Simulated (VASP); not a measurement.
# Al3Cu2 (P-3m1) in VASP: notebook

Al3Cu2 is run at these levels: r2SCAN; tasks: single point, relaxation of shape and atoms at fixed volume.

All numbers are computed with VASP 6.6.1; they aren't measurements. Logs are shortened: lines on timing, memory, paths and dates and some standing lists are left out, and cuts for length are marked.

## Step 1: The cell of the first run

The structure is trigonal, space group P-3m1 (No. 164). The conventional cell has a = 4.102 Å, b = 4.102 Å, c = 4.990 Å, α = 90.00°, β = 90.00°, γ = 120.00°. Within 3.3 Å of Al (site symmetry -3m) lie 6 Cu at 2.50 Å and 6 Al at 2.94 Å. Al (site symmetry 3m) has 5 Cu at 2.45 to 2.55 Å and 6 Al at 2.80 to 2.94 Å within 3.2 Å. Cu (site symmetry 3m) has 8 Al at 2.45 to 2.55 Å and 3 Cu at 2.86 Å within 3.2 Å.

## Step 2: Single point, r2SCAN

File POSCAR:

```
Al3Cu2
1.0
    4.1018117831      0.0000000000      0.0000000000
   -2.0509058916      3.5522732057      0.0000000000
    0.0000000000      0.0000000000      4.9898613934
Al Cu
3 2
Direct
    0.0000000000      0.0000000000      0.0000000000
    0.3333333333      0.6666666667      0.3501725384
    0.6666666667      0.3333333333      0.6498274616
    0.3333333333      0.6666666667      0.8401683188
    0.6666666667      0.3333333333      0.1598316812
```

File INCAR.step1:

```
SYSTEM = Al3Cu2
  PREC = Accurate
  ENCUT = 520
  ISMEAR = 0
  SIGMA = 0.15
  LREAL = .False.
  LASPH = .True.
  NELM = 60
  NBANDS = 24
  GGA = PE
  ALGO = Normal
  EDIFF = 1E-4
  LWAVE = .True.
  LCHARG = .False.
```

File INCAR.step2:

```
SYSTEM = Al3Cu2
  PREC = Accurate
  ENCUT = 520
  EDIFF = 1E-6
  ISMEAR = 0
  SIGMA = 0.15
  LREAL = .False.
  LASPH = .True.
  NELM = 60
  ALGO = Normal
  ISIF = 2
  LWAVE = .False.
  LCHARG = .False.
  METAGGA = R2SCAN
  LMIXTAU = .True.
  NBANDS = 24
  ISTART = 1
```

File KPOINTS:

```
regular mesh
0
Gamma
  12 12 10
  0 0 0
```

Potentials or basis: VASP PAW PBE potentials, release 64 (Al, Cu).

Started as:

```console
$ cat potpaw_PBE.64/Al/POTCAR potpaw_PBE.64/Cu/POTCAR > POTCAR
$ cp INCAR.step1 INCAR
$ mpirun -np 1 vasp_std > vasp.out
$ cp INCAR.step2 INCAR
$ mpirun -np 1 vasp_std > vasp.out
```

OUTCAR:

```text
SYSTEM = Al3Cu2
   PREC = Accurate
   ENCUT = 520
   EDIFF = 1E-6
   ISMEAR = 0
   LREAL = .False.
   LASPH = .True.
   NELM = 60
   ISIF = 2
   METAGGA = R2SCAN
   ISTART = 1

 ion  position               nearest neighbor table
   1  0.000  0.000  0.000-   5 2.50   4 2.50   5 2.50   4 2.50   5 2.50   4 2.50   2 2.94   3 2.94
                             2 2.94   3 2.94   3 2.94   2 2.94
   2  0.333  0.667  0.350-   4 2.45   4 2.54   5 2.55   5 2.55   5 2.55   3 2.80   3 2.80   3 2.80
                             1 2.94   1 2.94   1 2.94
   3  0.667  0.333  0.650-   5 2.45   5 2.54   4 2.55   4 2.55   4 2.55   2 2.80   2 2.80   2 2.80
                             1 2.94   1 2.94   1 2.94
   4  0.333  0.667  0.840-   2 2.45   1 2.50   1 2.50   1 2.50   2 2.54   3 2.55   3 2.55   3 2.55

   5  0.667  0.333  0.160-   3 2.45   1 2.50   1 2.50   1 2.50   3 2.54   2 2.55   2 2.55   2 2.55

  LATTYP: Found a hexagonal cell.
 ALAT       =     4.1018117831
 C/A-ratio  =     1.2165017941

  Lattice vectors:

 A1 = (   4.1018117831,   0.0000000000,   0.0000000000)
 A2 = (  -2.0509058916,   3.5522732057,   0.0000000000)
 A3 = (   0.0000000000,   0.0000000000,   4.9898613934)

Analysis of symmetry for initial positions (statically):
=====================================================================
 Subroutine PRICEL returns:
 Original cell was already a primitive cell.

 Routine SETGRP: Setting up the symmetry group for a
 hexagonal supercell.

 Subroutine GETGRP returns: Found 12 space group operations
 (whereof 12 operations were pure point group operations)
 out of a pool of 24 trial point group operations.

The static configuration has the point symmetry D_3d.

Analysis of symmetry for dynamics (positions and initial velocities):
=====================================================================
 Subroutine PRICEL returns:
 Original cell was already a primitive cell.

 Routine SETGRP: Setting up the symmetry group for a
 hexagonal supercell.

 Subroutine GETGRP returns: Found 12 space group operations
 (whereof 12 operations were pure point group operations)
 out of a pool of 24 trial point group operations.

The dynamic configuration has the point symmetry D_3d.

 Subroutine INISYM returns: Found 12 space group operations
 (whereof 12 operations are pure point group operations),
 and found     1 'primitive' translations

----------------------------------------------------------------------------------------

                                     Primitive cell

  volume of cell :      72.7061

  direct lattice vectors                    reciprocal lattice vectors
     4.101811783  0.000000000  0.000000000     0.243794707  0.140754939  0.000000000
    -2.050905892  3.552273206  0.000000000     0.000000000  0.281509879  0.000000000
     0.000000000  0.000000000  4.989861393     0.000000000  0.000000000  0.200406368

  length of vectors
     4.101811783  4.101811783  4.989861393     0.281509879  0.281509879  0.200406368

  position of ions in fractional coordinates (direct lattice)
     0.000000000  0.000000000  0.000000000
     0.333333333  0.666666667  0.350172538
     0.666666667  0.333333333  0.649827462
     0.333333333  0.666666667  0.840168319
     0.666666667  0.333333333  0.159831681

  ion indices of the primitive-cell ions
   primitive index   ion index
                 1           1
                 2           2
                 3           3
                 4           4
                 5           5

----------------------------------------------------------------------------------------

 KPOINTS: regular mesh

Automatic generation of k-mesh.
 Grid dimensions read from file:
 generate k-points for:   12   12   10

 Generating k-lattice:

  Cartesian coordinates                     Fractional coordinates (reciprocal lattice)
     0.020316226  0.011729578  0.000000000     0.083333333  0.000000000  0.000000000
     0.000000000  0.023459157  0.000000000     0.000000000  0.083333333  0.000000000
     0.000000000  0.000000000  0.020040637     0.000000000  0.000000000  0.100000000

  Length of vectors
     0.023459157  0.023459157  0.020040637

  Shift w.r.t. Gamma in fractional coordinates (k-lattice)
     0.000000000  0.000000000  0.000000000

 Subroutine IBZKPT returns following result:
 ===========================================

 Found    162 irreducible k-points:

 Following reciprocal coordinates:
            Coordinates               Weight
  0.000000  0.000000  0.000000      1.000000
  0.083333  0.000000  0.000000      6.000000
  0.166667  0.000000  0.000000      6.000000
  0.250000  0.000000  0.000000      6.000000
  0.333333  0.000000  0.000000      6.000000
  0.416667  0.000000  0.000000      6.000000
[... 16 lines left out ...]
  0.166667  0.000000  0.100000      6.000000
  0.000000  0.166667  0.100000      6.000000
 [... further k-points ...]
   k-points           NKPTS =    162   k-points in BZ     NKDIM =    162   number of bands    NBANDS=     24
   number of dos      NEDOS =    301   number of ions     NIONS =      5
   total plane-waves  NPLWV =  40960
   dimension x,y,z NGX =    32 NGY =   32 NGZ =   40
   dimension x,y,z NGXF=    64 NGYF=   64 NGZF=   80
   ions per type =               3   2
   NGX,Y,Z   is equivalent  to a cutoff of  12.97, 12.97, 13.33 a.u.
   NGXF,Y,Z  is equivalent  to a cutoff of  25.94, 25.94, 26.65 a.u.
 SYSTEM =  Al3Cu2
   PREC   = accura    normal or accurate (medium, high low for compatibility)
   ISTART =      1    job   : 0-new  1-cont  2-samecut
   ICHARG =      0    charge: 1-file 2-atom 10-const
   ISPIN  =      1    spin polarized calculation?
   LNONCOLLINEAR =      F non collinear calculations
   LSORBIT =      F    spin-orbit coupling
   LASPH  =      T    aspherical Exc in radial PAW
   ENCUT  =  520.0 eV  38.22 Ry    6.18 a.u.   7.63  7.63  9.28*2*pi/ulx,y,z
   NELM   =     60;   NELMIN=  2; NELMDL=  0     # of ELM steps
   EDIFF  = 0.1E-05   stopping-criterion for ELM
   LREAL  =      F    real-space projection
   EDIFFG = 0.1E-04   stopping-criterion for IOM
   NSW    =      0    number of steps for IOM
   IBRION =     -1    ionic relax: 0-MD 1-quasi-New 2-CG
   NFREE  =      0    steps in history (QN), initial steepest desc. (CG)
   ISIF   =      2    stress and relaxation
   ISYM   =      2    0-nonsym 1-usesym 2-fastsym
   POTIM  = 0.5000    time-step for ionic-motion
   TEBEG  =    0.0;   TEEND  =   0.0 temperature during run
   PSTRESS=    0.0 pullay stress
   NELECT =      31.0000    total number of electrons
   NUPDOWN=      -1.0000    fix difference up-down
   EMIN   =  10.00;   EMAX   =-10.00  energy-range for DOS
   EFERMI =   0.00;   METHOD = LEGACY
   ISMEAR =     0;   SIGMA  =   0.15  broadening in eV -4-tet -1-fermi 0-gaus
   EFERMI_NEDOS =   21; number of points for ismear=-14 and -15
   IALGO  =     38    algorithm
   IMIX   =      4    mixing-type and parameters
     AMIX     =   0.40;   BMIX     =  1.00
     AMIX_MAG =   1.60;   BMIX_MAG =  1.00
  volume/ion in A,a.u.               =      14.54        98.13
  Fermi-wavevector in a.u.,A,eV,Ry     =   1.232174  2.328470 20.657067  1.518252
  Thomas-Fermi vector in A             =   2.366954
   LORBIT       =      0    0 simple, 1 ext, 2 COOP (PROOUT), +10 PAW based schemes
   METAGGA = R2SCAN    functional components
   LHFCALC =     F    Hartree Fock is set to
   AEXX    =    0.0000 exact exchange contribution
   IVDW    =     0    specifies the selected vdW correction
   LEPSILON=     F    determine dielectric tensor
   LRPA    =     F    only Hartree local field effects (RPA)
 non-spin polarized calculation
 Gauss-broadening in eV      SIGMA  =   0.15
  energy-cutoff  :      520.00
  volume of cell :       72.71
 maximum number of plane-waves:      2010
 NGX is ok and might be reduce to    32

 number of electron      31.0000004 magnetization

 Free energy of the ion-electron system (eV)
  ---------------------------------------------------
  ext. energy  EPLUGINS =         0.00000000
  ---------------------------------------------------
  free energy    TOTEN  =       -42.82161068 eV

  energy without entropy =      -42.80930964  energy(sigma->0) =      -42.81546016

 E-fermi :   8.2957     XC(G=0): -11.7454

 val. band max:        8.2920810404   @ k =  -0.0833   0.5000   0.2000
 cond. band min:       8.3011675675   @ k =   0.0833   0.0000   0.3000
 fundamental gap:      0.0090865271
 Fermi energy:         8.2957171712

 k-point     1 :       0.0000    0.0000    0.0000
  band No.  band energies     occupation
      1      -3.5312      2.00000
      2       1.5961      2.00000
      3       2.1619      2.00000
      4       2.7538      2.00000
      5       2.7539      2.00000
      6       3.1179      2.00000
[... 16 lines left out ...]
     23      14.4599      0.00000
     24      14.4599      0.00000

 k-point     2 :       0.0833    0.0000    0.0000
  band No.  band energies     occupation
      1      -3.4443      2.00000
      2       1.6430      2.00000
      3       2.1614      2.00000
      4       2.7671      2.00000
      5       2.7802      2.00000
      6       3.0998      2.00000
[... 16 lines left out ...]
     23      14.2094      0.00000
     24      14.2817      0.00000

 k-point     3 :       0.1667    0.0000    0.0000
  band No.  band energies     occupation
      1      -3.1848      2.00000
      2       1.7666      2.00000
      3       2.1340      2.00000
      4       2.7964      2.00000
      5       2.8569      2.00000
      6       3.0507      2.00000
[... 16 lines left out ...]
     23      13.8370      0.00000
     24      14.3266      0.00000
[... 514 lines left out ...]
 k-point    23 :       0.1667    0.0000    0.1000
  band No.  band energies     occupation
      1      -3.1250      2.00000
      2       1.3857      2.00000
      3       2.2802      2.00000
      4       2.7403      2.00000
      5       2.8469      2.00000
      6       3.0917      2.00000
[... 16 lines left out ...]
     23      14.2588      0.00000
     24      14.5753      0.00000

 k-point    24 :       0.0000    0.1667    0.1000
  band No.  band energies     occupation
      1      -3.1247      2.00000
      2       1.3759      2.00000
      3       2.2557      2.00000
      4       2.8031      2.00000
      5       2.8466      2.00000
      6       3.0407      2.00000
[... 16 lines left out ...]
     23      14.2637      0.00000
     24      14.3994      0.00000

 [... further k-points ...]

------------------------ aborting loop because EDIFF is reached ----------------------------------------

  FORCE on cell =-STRESS in cart. coord.  units (eV):
  Direction    XX          YY          ZZ          XY          YZ          ZX
  --------------------------------------------------------------------------------------
  -------------------------------------------------------------------------------------
  Total       -0.0819125     -0.0819125      0.0266832      0.0000000     -0.0000000     -0.0000000
  in kB       -1.8050538     -1.8050538      0.5880012      0.0000000     -0.0000000     -0.0000000
  external PRESSURE =      -1.0073688 kB  Pullay stress =       0.0000000 kB

 VOLUME and BASIS-vectors are now :
 -----------------------------------------------------------------------------
  energy-cutoff  :      520.00
  volume of cell :       72.71
      direct lattice vectors                 reciprocal lattice vectors
     4.101811783  0.000000000  0.000000000     0.243794707  0.140754939  0.000000000
    -2.050905892  3.552273206  0.000000000     0.000000000  0.281509879  0.000000000
     0.000000000  0.000000000  4.989861393     0.000000000  0.000000000  0.200406368

 POSITION                                       TOTAL-FORCE (eV/Angst)
 -----------------------------------------------------------------------------------
      0.00000      0.00000      0.00000        -0.000000      0.000000      0.000000
     -0.00000      2.36818      1.74731         0.000000     -0.000000      0.001534
      2.05091      1.18409      3.24255         0.000000      0.000000     -0.001534
     -0.00000      2.36818      4.19232        -0.000000      0.000000      0.002328
      2.05091      1.18409      0.79754         0.000000     -0.000000     -0.002328
 -----------------------------------------------------------------------------------
    total drift:                                0.000000      0.000000      0.000000

  FREE ENERGIE OF THE ION-ELECTRON SYSTEM (eV)
  ---------------------------------------------------
  free  energy   TOTEN  =       -42.8216106767 eV

  energy  without entropy=      -42.8093096381  energy(sigma->0) =      -42.81546016
```

Wall time 24 min (1 thread of Intel Xeon 8259CL, shared host); peak memory 0.35 GiB.

Results:

```yaml
Free_energy: -42.8216 eV
Pressure: -0.1 GPa
Band_gap_on_the_k_mesh: zero (an odd number of electrons rules out a gap without spin polarisation)
```

Forces on the atoms (eV/Å):
```
Al   0.000  0.000  0.000
Al   0.000  0.000  0.002
Al   0.000  0.000 -0.002
Cu   0.000  0.000  0.002
Cu   0.000  0.000 -0.002
```

Stress tensor (GPa, compression positive):
```
-0.18  0.00  0.00
 0.00 -0.18  0.00
 0.00  0.00  0.06
```

Caveat: the PAW data sets were made with another functional, which shifts forces and pressure a little.

## Step 3: Relaxation of shape and atoms at fixed volume, r2SCAN (16.00 Å³/atom)

This run uses another cell than the first one, of 16.00 Å³/atom.

File POSCAR:

```
Al3Cu2
1.0
    4.2358752718      0.0000000000      0.0000000000
   -2.1179376359      3.6683755926      0.0000000000
    0.0000000000      0.0000000000      5.1469067140
Al Cu
3 2
Direct
    0.0000000000      0.0000000000      0.0000000000
    0.3333333333      0.6666666667      0.3491107322
    0.6666666667      0.3333333333      0.6508892678
    0.3333333333      0.6666666667      0.8391492921
    0.6666666667      0.3333333333      0.1608507079
```

File INCAR.step1:

```
SYSTEM = Al3Cu2
PREC = Accurate
ENCUT = 600
ISMEAR = 0
SIGMA = 0.1
LREAL = .False.
LASPH = .True.
NELM = 100
GGA = PE
ALGO = Normal
EDIFF = 1E-4
LWAVE = .True.
LCHARG = .False.
KPAR = 4
```

File INCAR.step2:

```
SYSTEM = Al3Cu2
PREC = Accurate
ENCUT = 600
EDIFF = 1E-6
ISMEAR = 0
SIGMA = 0.1
LREAL = .False.
LASPH = .True.
NELM = 100
ALGO = Normal
ISIF = 4
LWAVE = .False.
LCHARG = .False.
METAGGA = R2SCAN
LMIXTAU = .True.
IBRION = 2
NSW = 50
EDIFFG = -0.01
ISTART = 1
KPAR = 4
```

File KPOINTS:

```
regular mesh
0
Gamma
  12 12 8
  0 0 0
```

Potentials or basis: VASP PAW PBE potentials, release 64 (Al, Cu).

Started as:

```console
$ cat potpaw_PBE.64/Al/POTCAR potpaw_PBE.64/Cu/POTCAR > POTCAR
$ cp INCAR.step1 INCAR
$ mpirun -np 4 vasp_std > vasp.out
$ cp INCAR.step2 INCAR
$ mpirun -np 4 vasp_std > vasp.out
```

Run time: 11 min. Hardware: 4 MPI ranks of Oxide Virtual Turin-like, shared host; peak memory 0.38 GiB.

It converged, with:

```
Free energy                  : -42.5959 eV
Energy gained by relaxing    : 0.0 meV/atom
Ionic steps                  : 3
Pressure after relaxing      : -8.9 GPa
Largest force after relaxing : 0.006 eV/Å
Band gap on the k mesh       : zero (an odd number of electrons rules out a gap without spin polarisation)
```

Forces in eV/Å, atoms in the order of the input:
```
Al   0.000  0.000  0.000
Al   0.000  0.000 -0.004
Al   0.000  0.000  0.004
Cu   0.000  0.000 -0.006
Cu   0.000  0.000  0.006
```

Stress tensor (GPa, compression positive):
```
-8.96  0.00  0.00
 0.00 -8.96  0.00
 0.00  0.00 -8.85
```

Final structure:
```cif
data_structure
_symmetry_space_group_name_H-M 'P 1'
_symmetry_Int_Tables_number 1
_cell_length_a 4.2378
_cell_length_b 4.2378
_cell_length_c 5.1422
_cell_angle_alpha 90.000
_cell_angle_beta 90.000
_cell_angle_gamma 120.000
_cell_volume 79.98
loop_
_atom_site_label
_atom_site_type_symbol
_atom_site_fract_x
_atom_site_fract_y
_atom_site_fract_z
_atom_site_occupancy
Al1 Al 0.00000 0.00000 0.00000 1
Al2 Al 0.33333 0.66667 0.34882 1
Al3 Al 0.66667 0.33333 0.65118 1
Cu1 Cu 0.33333 0.66667 0.83890 1
Cu2 Cu 0.66667 0.33333 0.16110 1
```

Levels at points of the mesh, in eV from the Fermi level:
| k point | band 12 | band 13 | band 14 | band 15 | band 16 | band 17 | band 18 | band 19 |
| --- | --- | --- | --- | --- | --- | --- | --- | --- |
| (0.00, 0.00, 0.00) | -3.50 | -3.47 | -0.15 | -0.15 | 1.31 | 1.31 | 2.35 | 2.94 |
| (0.50, 0.00, 0.00) | -3.91 | -2.98 | -2.89 | -2.49 | -0.78 | -0.22 | 0.58 | 3.04 |
| (0.00, 0.00, 0.50) | -3.98 | 1.20 | 1.20 | 1.42 | 1.42 | 1.95 | 2.28 | 2.28 |
| (0.50, 0.00, 0.50) | -4.00 | -3.93 | -3.40 | -1.70 | -0.15 | 0.84 | 0.85 | 5.25 |

Caveat: the PAW data sets were made with another functional, which shifts forces and pressure a little.

The gap in the log of VASP goes by the Fermi energy; the results here count the filled bands.